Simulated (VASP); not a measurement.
# Pt in VASP: further runs, part 2 of 2

VASP 6.6.1. Earlier steps stand in the parts before.

### Step 3. Single point, LDA

The input, INCAR:

```
PREC = Accurate ; ENCUT = 500
EDIFF = 1E-6 ; ISMEAR = -1
SIGMA = 0.15 ; LREAL = F
LASPH = T ; NELM = 120
ALGO = Normal ; ISIF = 2
LWAVE = F ; LCHARG = F
NBANDS = 11 ; GGA_COMPAT = F
```

The input, KPOINTS:

```
regular mesh
0
Gamma
  15 15 15
```

The input, POSCAR:

```
Pt
1.0
    0.0000000000      1.9609000000      1.9609000000
    1.9609000000      0.0000000000      1.9609000000
    1.9609000000      1.9609000000      0.0000000000
Pt
1
Direct
    0.0000000000      0.0000000000      0.0000000000
```

Potentials or basis: VASP PAW LDA potentials, release 64 (Pt).

Launch:

```sh
$ cat potpaw_LDA.64/Pt/POTCAR > POTCAR
$ mpirun -np 1 vasp_std > vasp.out
```

OUTCAR:

```text
PREC = Accurate
   ENCUT = 500
   EDIFF = 1E-6
   ISMEAR = -1
   LREAL = F
   LASPH = T
   NELM = 120
   ISIF = 2

 ion  position               nearest neighbor table
   1  0.000  0.000  0.000-

  LATTYP: Found a face centered cubic cell.
 ALAT       =     3.9218000000

  Lattice vectors:

 A1 = (   0.0000000000,   1.9609000000,   1.9609000000)
 A2 = (   1.9609000000,   0.0000000000,   1.9609000000)
 A3 = (   1.9609000000,   1.9609000000,   0.0000000000)

Analysis of symmetry for initial positions (statically):
=====================================================================
 Subroutine PRICEL returns:
 Original cell was already a primitive cell.

 Routine SETGRP: Setting up the symmetry group for a
 face centered cubic supercell.

 Subroutine GETGRP returns: Found 48 space group operations
 (whereof 48 operations were pure point group operations)
 out of a pool of 48 trial point group operations.

The static configuration has the point symmetry O_h .

Analysis of symmetry for dynamics (positions and initial velocities):
=====================================================================
 Subroutine PRICEL returns:
 Original cell was already a primitive cell.

 Routine SETGRP: Setting up the symmetry group for a
 face centered cubic supercell.

 Subroutine GETGRP returns: Found 48 space group operations
 (whereof 48 operations were pure point group operations)
 out of a pool of 48 trial point group operations.

The dynamic configuration has the point symmetry O_h .

 Subroutine INISYM returns: Found 48 space group operations
 (whereof 48 operations are pure point group operations),
 and found     1 'primitive' translations

----------------------------------------------------------------------------------------

                                     Primitive cell

  volume of cell :      15.0798
[... 104 lines left out ...]
   IALGO  =     38    algorithm
   IMIX   =      4    mixing-type and parameters
     AMIX     =   0.40;   BMIX     =  1.00
     AMIX_MAG =   1.60;   BMIX_MAG =  1.00
  volume/ion in A,a.u.               =      15.08       101.76
  Fermi-wavevector in a.u.,A,eV,Ry     =   1.427609  2.697791 27.729605  2.038068
  Thomas-Fermi vector in A             =   2.547760
   LORBIT       =      0    0 simple, 1 ext, 2 COOP (PROOUT), +10 PAW based schemes
   GGA     = CA    functional components
   LHFCALC =     F    Hartree Fock is set to
   AEXX    =    0.0000 exact exchange contribution
   IVDW    =     0    specifies the selected vdW correction
   LEPSILON=     F    determine dielectric tensor
   LRPA    =     F    only Hartree local field effects (RPA)
 non-spin polarized calculation
  energy-cutoff  :      500.00
  volume of cell :       15.08
 maximum number of plane-waves:       391
   NGX = 11   NGY = 11   NGZ = 11

 number of electron      10.0000001 magnetization

 Free energy of the ion-electron system (eV)
  ---------------------------------------------------
  ext. energy  EPLUGINS =         0.00000000
  ---------------------------------------------------
  free energy    TOTEN  =        -7.55979843 eV

  energy without entropy =       -7.44925780  energy(sigma->0) =       -7.50452812

 E-fermi :  11.1699     XC(G=0): -13.6879

 val. band max:       11.1696336294   @ k =  -0.4667   0.2000   0.0000
 cond. band min:      11.1821902780   @ k =   0.4667   0.0667   0.0000
 fundamental gap:      0.0125566485
 Fermi energy:        11.1698985073

 k-point     1 :       0.0000    0.0000    0.0000
  band No.  band energies     occupation
      1       0.8938      2.00000
      2       7.3245      2.00000
      3       7.3245      2.00000
      4       7.3245      2.00000
      5       9.5145      1.99997
      6       9.5145      1.99997
      7      25.7648      0.00000
      8      30.6827      0.00000
      9      30.6827      0.00000
     10      30.6827      0.00000
     11      36.1350      0.00000
[... 309 lines left out ...]
 k-point    24 :       0.2000    0.1333    0.0000
  band No.  band energies     occupation
      1       2.4027      2.00000
      2       6.4909      2.00000
      3       7.9868      2.00000
      4       8.0579      2.00000
      5       8.7397      2.00000
      6       9.8962      1.99959
      7      27.8386      0.00000
      8      28.0512      0.00000
      9      30.5088      0.00000
     10      31.1462      0.00000
     11      36.2585      0.00000

 [... further k-points ...]
[... 5 lines left out ...]
  --------------------------------------------------------------------------------------
  -------------------------------------------------------------------------------------
  Total       -0.4418926     -0.4418926     -0.4418926     -0.0000000     -0.0000000     -0.0000000
  in kB      -46.9495036    -46.9495036    -46.9495036     -0.0000000     -0.0000000     -0.0000000
  external PRESSURE =     -46.9495036 kB  Pullay stress =       0.0000000 kB

 VOLUME and BASIS-vectors are now :
 -----------------------------------------------------------------------------
  energy-cutoff  :      500.00
  volume of cell :       15.08
      direct lattice vectors                 reciprocal lattice vectors
     0.000000000  1.960900000  1.960900000    -0.254984956  0.254984956  0.254984956
     1.960900000  0.000000000  1.960900000     0.254984956 -0.254984956  0.254984956
     1.960900000  1.960900000  0.000000000     0.254984956  0.254984956 -0.254984956

 POSITION                                       TOTAL-FORCE (eV/Angst)
 -----------------------------------------------------------------------------------
      0.00000      0.00000      0.00000         0.000000     -0.000000      0.000000
 -----------------------------------------------------------------------------------
    total drift:                                0.000000      0.000000      0.000000

  FREE ENERGIE OF THE ION-ELECTRON SYSTEM (eV)
  ---------------------------------------------------
  free  energy   TOTEN  =        -7.5597984322 eV

  energy  without entropy=       -7.4492577998  energy(sigma->0) =       -7.50452812
```

OSZICAR:

```text
N       E                     dE             d eps       ncg     rms          rms(c)
DAV:   1     0.354899035877E+02    0.35490E+02   -0.52326E+03  2731   0.813E+02
DAV:   2    -0.745298955386E+01   -0.42943E+02   -0.41059E+02  3029   0.170E+02
DAV:   3    -0.799424673655E+01   -0.54126E+00   -0.53907E+00  3065   0.183E+01
DAV:   4    -0.799631167056E+01   -0.20649E-02   -0.20648E-02  3039   0.132E+00
DAV:   5    -0.799632784424E+01   -0.16174E-04   -0.16175E-04  3125   0.109E-01    0.134E+01
DAV:   6    -0.760647959620E+01    0.38985E+00   -0.91677E-01  2853   0.750E+00    0.688E+00
DAV:   7    -0.756439119793E+01    0.42088E-01   -0.13721E-01  3072   0.279E+00    0.262E+00
DAV:   8    -0.755996657482E+01    0.44246E-02   -0.56138E-03  2883   0.711E-01    0.553E-01
DAV:   9    -0.755979496624E+01    0.17161E-03   -0.13335E-04  2949   0.109E-01    0.124E-02
DAV:  10    -0.755979837623E+01   -0.34100E-05   -0.25097E-06  3100   0.108E-02    0.225E-03
DAV:  11    -0.755979843221E+01   -0.55984E-07   -0.47880E-08  1623   0.204E-03
   1 F= -.75597984E+01 E0= -.75045281E+01  d E =-.110541E+00
```

stdout:

```text
POSCAR found type information on POSCAR Pt
 POSCAR found :  1 types and       1 ions
 scaLAPACK will be used
 LDA part: xc-table for (Slater(with rela. corr.)+CA(PZ))
 , standard interpolation
 POSCAR, INCAR and KPOINTS ok, starting setup
 FFT: planning ... GRIDC
 FFT: planning ... GRID_SOFT
 FFT: planning ... GRID
 WAVECAR not read
 entering main loop
```

It used 16 s of CPU time on 1 thread of Intel Xeon 8481C, with other jobs on the host.

What came out:

| Property | Result |
| --- | --- |
| Free energy | -7.5598 eV |
| Pressure | -4.7 GPa |
| Band gap on the k mesh | zero (bands 5 and 6 overlap by 2.18 eV) |

Caveat: the cell stands under tension; spin-orbit coupling is left out, which moves the levels of the heavy elements.
